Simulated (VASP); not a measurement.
The system is Sr3Pt.

```
Sr Pt
1.0
    -2.33291    2.33291    5.21118
     2.33291   -2.33291    5.21118
     2.33291    2.33291   -5.21118
Sr Pt
3 1
Direct
  0.50000 0.50000 0.00000
  0.25000 0.75000 0.50000
  0.75000 0.25000 0.50000
  0.00000 0.00000 0.00000
```

```yaml
Program: VASP 6.6.1
Task: relaxation of cell and atoms
Functional: PBE
Potentials_or_basis: VASP PAW PBE potentials, release 64 (Sr_sv, Pt_sv_GW)
Cutoff: 570 eV
k_mesh: 6 × 6 × 6
Occupations: gaussian, width 0.1 eV
Spin: no spin polarisation
```

At the start: pressure 6.1 GPa; volume 28.36 Å³/atom.

Where does the relaxation end?

Over 3 steps the energy falls by 92.2 meV/atom and the volume is 34.01 Å³/atom (+19.9 %); space group I4/mmm (No. 139, to 0.1 Å) before and after.

The path:
```csv
step,energy change (eV),largest force (eV/Å),pressure (GPa),volume (Å³)
1,0.0000,0.0000,6.07,113.45
2,-0.3611,0.0000,0.71,132.03
3,-0.3689,0.0000,-0.07,136.05
```

Final structure:
```xyz
4
Lattice="-2.4748 2.4748 5.5533 2.4748 -2.4748 5.5533 2.4748 2.4748 -5.5533" Properties=species:S:1:pos:R:3 pbc="T T T"
Sr    0.0000    0.0000    5.5533
Sr    2.4748    0.0000    2.7766
Sr    0.0000    2.4748    2.7766
Pt    0.0000    0.0000    0.0000
```

Caveat: the volume moved by over 15 % at a fixed basis, so the end points are rough.

The PBE cell relaxation behind this (4 atoms in its input) took 5.3 min on one MPI rank of AMD EPYC 9R45 (Zen 5). Command: `mpirun -np 1 vasp_std > vasp.out`. The host was shared, so the time is rough.
